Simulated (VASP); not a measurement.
# Ba (Im-3m) in VASP: a series of runs, part 2 of 2

VASP 6.6.1. Earlier steps stand in the parts before.

## Step 3: Single point, RPBE+D3(BJ), non-collinear spin, typed start (66.77 Å³/atom)

This run uses another cell than the first one, of 66.77 Å³/atom.

Input file INCAR:

```
SYSTEM = Ba
ALGO     = Normal         ! electronic algorithm
EDIFF    = 1E-6           ! SCF threshold, eV
ENCUT    = 520            ! plane-wave cutoff, eV
GGA      = RP             ! functional
ISIF     = 2              ! what is computed and relaxed
ISMEAR   = -1             ! smearing method
IVDW     = 12             ! dispersion correction
LASPH    = .True.         ! aspherical terms in the spheres
LCHARG   = .True.         ! write CHGCAR
LNONCOLLINEAR= .True.         ! non-collinear magnetism
LORBIT   = 11             ! projections on sites
LREAL    = .False.        ! projectors in reciprocal space
LVHAR    = .True.       
LWAVE    = .False.        ! write WAVECAR
MAGMOM   = 0.354 0.354 0  ! initial moments
NBANDS   = 21             ! bands
NELM     = 150            ! most SCF steps
PREC     = Accurate       ! precision mode
SIGMA    = 0.1            ! smearing width, eV
```

Input file KPOINTS:

```
k-points
0
Gamma
  6 6 6
  0 0 0
```

Input file POSCAR:

```
Ba
1.0
   -2.5556595394      2.5556595394      2.5556595394
    2.5556595394     -2.5556595394      2.5556595394
    2.5556595394      2.5556595394     -2.5556595394
Ba
1
Direct
    0.0000000000      0.0000000000      0.0000000000
```

Potentials or basis: VASP PAW PBE potentials, release 64 (Ba_sv).

Command:

```bash
> cat potpaw_PBE.64/Ba_sv/POTCAR > POTCAR
> mpirun -np 1 vasp_ncl > vasp.out
```

OUTCAR:

```text
SYSTEM = Ba
   EDIFF = 1E-6
   ENCUT = 520
   GGA = RP
   ISIF = 2
   ISMEAR = -1
   IVDW = 12
   LASPH = .True.
   LNONCOLLINEAR = .True.
   LORBIT = 11
   LREAL = .False.
   NELM = 150
   PREC = Accurate
 IVDW          = 12

 ion  position               nearest neighbor table
   1  0.000  0.000  0.000-

  LATTYP: Found a body centered cubic cell.
 ALAT       =     5.1113190788

  Lattice vectors:

 A1 = (  -2.5556595394,   2.5556595394,   2.5556595394)
 A2 = (   2.5556595394,  -2.5556595394,   2.5556595394)
 A3 = (   2.5556595394,   2.5556595394,  -2.5556595394)

Analysis of symmetry for initial positions (statically):
=====================================================================
 Subroutine PRICEL returns:
 Original cell was already a primitive cell.

 Routine SETGRP: Setting up the symmetry group for a
 body centered cubic supercell.

 Subroutine GETGRP returns: Found 48 space group operations
 (whereof 48 operations were pure point group operations)
 out of a pool of 48 trial point group operations.

The static configuration has the point symmetry O_h .

Analysis of symmetry for dynamics (positions and initial velocities):
=====================================================================
 Subroutine PRICEL returns:
 Original cell was already a primitive cell.

 Routine SETGRP: Setting up the symmetry group for a
 body centered cubic supercell.

 Subroutine GETGRP returns: Found 48 space group operations
 (whereof 48 operations were pure point group operations)
 out of a pool of 48 trial point group operations.

The dynamic configuration has the point symmetry O_h .

Analysis of structural, dynamic, and magnetic symmetry:
=====================================================================
 Subroutine PRICEL returns:
 Original cell was already a primitive cell.

 Routine SETGRP: Setting up the symmetry group for a
 body centered cubic supercell.

 Subroutine GETGRP returns: Found  4 space group operations
 (whereof  4 operations were pure point group operations)
 out of a pool of 48 trial point group operations.

The overall configuration has the point symmetry C_2h.

 Subroutine INISYM returns: Found  4 space group operations
 (whereof  4 operations are pure point group operations),
 and found     1 'primitive' translations

----------------------------------------------------------------------------------------

                                     Primitive cell

  volume of cell :      66.7681

  direct lattice vectors                    reciprocal lattice vectors
    -2.555659539  2.555659539  2.555659539     0.000000000  0.195644213  0.195644213
     2.555659539 -2.555659539  2.555659539     0.195644213  0.000000000  0.195644213
     2.555659539  2.555659539 -2.555659539     0.195644213  0.195644213  0.000000000

  length of vectors
     4.426532169  4.426532169  4.426532169     0.276682700  0.276682700  0.276682700

  position of ions in fractional coordinates (direct lattice)
     0.000000000  0.000000000  0.000000000

  ion indices of the primitive-cell ions
   primitive index   ion index
                 1           1

----------------------------------------------------------------------------------------

 KPOINTS: k-points
[... 57 lines left out ...]
   NGXF,Y,Z  is equivalent  to a cutoff of  27.04, 27.04, 27.04 a.u.
 SYSTEM =  Ba
   PREC   = accura    normal or accurate (medium, high low for compatibility)
   ISTART =      0    job   : 0-new  1-cont  2-samecut
   ICHARG =      2    charge: 1-file 2-atom 10-const
   ISPIN  =      1    spin polarized calculation?
   LNONCOLLINEAR =      T non collinear calculations
   LSORBIT =      F    spin-orbit coupling
   LASPH  =      T    aspherical Exc in radial PAW
   ENCUT  =  520.0 eV  38.22 Ry    6.18 a.u.   8.23  8.23  8.23*2*pi/ulx,y,z
   NELM   =    150;   NELMIN=  2; NELMDL= -5     # of ELM steps
   EDIFF  = 0.1E-05   stopping-criterion for ELM
   LREAL  =      F    real-space projection
   EDIFFG = 0.1E-04   stopping-criterion for IOM
   NSW    =      0    number of steps for IOM
   IBRION =     -1    ionic relax: 0-MD 1-quasi-New 2-CG
   NFREE  =      0    steps in history (QN), initial steepest desc. (CG)
   ISIF   =      2    stress and relaxation
   ISYM   =      2    0-nonsym 1-usesym 2-fastsym
   POTIM  = 0.5000    time-step for ionic-motion
   TEBEG  =    0.0;   TEEND  =   0.0 temperature during run
   PSTRESS=    0.0 pullay stress
   NELECT =      10.0000    total number of electrons
   NUPDOWN=      -1.0000    fix difference up-down
   EMIN   =  10.00;   EMAX   =-10.00  energy-range for DOS
   EFERMI =   0.00;   METHOD = LEGACY
   ISMEAR =    -1;   SIGMA  =   0.10  broadening in eV -4-tet -1-fermi 0-gaus
   EFERMI_NEDOS =   21; number of points for ismear=-14 and -15
   IALGO  =     38    algorithm
   IMIX   =      4    mixing-type and parameters
     AMIX     =   0.40;   BMIX     =  1.00
     AMIX_MAG =   1.60;   BMIX_MAG =  1.00
  volume/ion in A,a.u.               =      66.77       450.57
  Fermi-wavevector in a.u.,A,eV,Ry     =   0.869398  1.642923 10.283996  0.755852
  Thomas-Fermi vector in A             =   1.988214
   LORBIT       =     11    0 simple, 1 ext, 2 COOP (PROOUT), +10 PAW based schemes
   GGA     = RP    functional components
   LHFCALC =     F    Hartree Fock is set to
   AEXX    =    0.0000 exact exchange contribution
   IVDW    =    12    specifies the selected vdW correction
   LEPSILON=     F    determine dielectric tensor
   LRPA    =     F    only Hartree local field effects (RPA)
  energy-cutoff  :      520.00
  volume of cell :       66.77
 maximum number of plane-waves:      3730
 NGX is ok and might be reduce to    36

 number of electron      10.0000000 magnetization       0.3540000      0.3540000      0.0000000

 number of electron       9.9999999 magnetization      -0.0024126     -0.0024126     -0.0000000

 number of electron       9.9999999 magnetization       0.0004930      0.0004930     -0.0000000

 number of electron       9.9999999 magnetization       0.0000562      0.0000562      0.0000000

 Free energy of the ion-electron system (eV)
  ---------------------------------------------------
  ext. energy  EPLUGINS =         0.00000000
  ---------------------------------------------------
  free energy    TOTEN  =        -1.70614105 eV

  energy without entropy =       -1.65645965  energy(sigma->0) =       -1.68130035

 E-fermi :   1.5968     XC(G=0):  -7.1142

 val. band max:        1.4648108996   @ k =   0.1667   0.5000  -0.3333
 cond. band min:       1.6113961245   @ k =   0.1667   0.1667   0.3333
 fundamental gap:      0.1465852249
 Fermi energy:         1.5968047217

 k-point     1 :       0.0000    0.0000    0.0000
  band No.  band energies     occupation
      1     -27.4543      1.00000
      2     -27.4543      1.00000
      3     -12.4470      1.00000
      4     -12.4470      1.00000
      5     -12.4470      1.00000
      6     -12.4470      1.00000
[... 565 lines left out ...]
     20       6.3035      0.00000
     21       7.2845      0.00000

 [... further k-points ...]

------------------------ aborting loop because EDIFF is reached ----------------------------------------

 Edisp (eV)   -1.14188

 E8    (eV) :    -0.8707

  FORCE on cell =-STRESS in cart. coord.  units (eV):
  Direction    XX          YY          ZZ          XY          YZ          ZX
  --------------------------------------------------------------------------------------
  -------------------------------------------------------------------------------------
  Total      -2.18719    -2.18719    -2.18719    -0.00000     0.00000    -0.00000
  in kB     -52.48417   -52.48417   -52.48425    -0.00003     0.00002    -0.00002
  external pressure =      -52.48 kB  Pullay stress =        0.00 kB

 VOLUME and BASIS-vectors are now :
 -----------------------------------------------------------------------------
  energy-cutoff  :      520.00
  volume of cell :       66.77
      direct lattice vectors                 reciprocal lattice vectors
    -2.555659539  2.555659539  2.555659539     0.000000000  0.195644213  0.195644213
     2.555659539 -2.555659539  2.555659539     0.195644213  0.000000000  0.195644213
     2.555659539  2.555659539 -2.555659539     0.195644213  0.195644213  0.000000000

 POSITION                                       TOTAL-FORCE (eV/Angst)
 -----------------------------------------------------------------------------------
      0.00000      0.00000      0.00000         0.000000      0.000000      0.000000
 -----------------------------------------------------------------------------------
    total drift:                               -0.000000      0.000000      0.000000

  FREE ENERGIE OF THE ION-ELECTRON SYSTEM (eV)
  ---------------------------------------------------
  free  energy   TOTEN  =        -2.8480216155 eV

  energy  without entropy=       -2.7983402228  energy(sigma->0) =       -2.82318092

 total charge

# of ion       s       p       d       tot
------------------------------------------
    1        2.064   5.572   0.254   7.891

 magnetization (x)

# of ion       s       p       d       tot
------------------------------------------
    1       -0.000   0.000  -0.000  -0.000

 magnetization (y)

# of ion       s       p       d       tot
------------------------------------------
    1       -0.000   0.000  -0.000  -0.000

 magnetization (z)

# of ion       s       p       d       tot
------------------------------------------
    1       -0.000   0.000  -0.000   0.000
```

Run time: 4.8 min. Hardware: 1 thread of Intel Xeon Platinum 8375C at 2.90GHz (Ice Lake), shared host; peak memory 0.45 GiB.

What came out:

```
Free energy                                           : -2.8480 eV
Pressure                                              : -5.2 GPa
Band gap on the k mesh                                : zero (bands 10 and 11 overlap by 0.61 eV)
Net moment                                            : 0.00 μB per cell
Valence electrons inside the program's atomic spheres : Ba 7.89
Dispersion energy per atom                            : -1.142 eV
```

Levels at points of the mesh, in eV from the Fermi level:
```csv
k point,band 6,band 7,band 8,band 9,band 10,band 11,band 12,band 13,band 14,band 15
"(0.00, 0.00, 0.00)",-14.04,-14.04,-14.04,-2.73,-2.73,1.78,1.78,1.78,1.78,1.78
"(0.50, 0.00, 0.00)",-14.16,-14.05,-14.05,-0.87,-0.87,0.70,0.70,1.03,1.03,3.04
"(0.00, 0.50, 0.00)",-14.16,-14.05,-14.05,-0.87,-0.87,0.70,0.70,1.03,1.03,3.04
"(0.00, 0.00, 0.50)",-14.16,-14.05,-14.05,-0.87,-0.87,0.70,0.70,1.03,1.03,3.04
"(0.50, 0.50, 0.00)",-14.16,-14.05,-14.05,-0.87,-0.87,0.70,0.70,1.03,1.03,3.04
"(0.50, 0.50, 0.50)",-14.30,-14.30,-14.30,-0.50,-0.50,-0.50,-0.50,4.06,4.06,4.06
```

Moments on the atoms (μB; x, y, z):
```
Ba  0.00 0.00 0.00
```

Caveat: the cell stands under tension; the dispersion term is far too large for a dense solid, which distorts pressure and volume; the PAW data sets were made with another functional, which shifts forces and pressure a little; spin-orbit coupling is left out, which moves the levels of the heavy elements.

The gap in the log of VASP goes by the Fermi energy; the results here count the filled bands.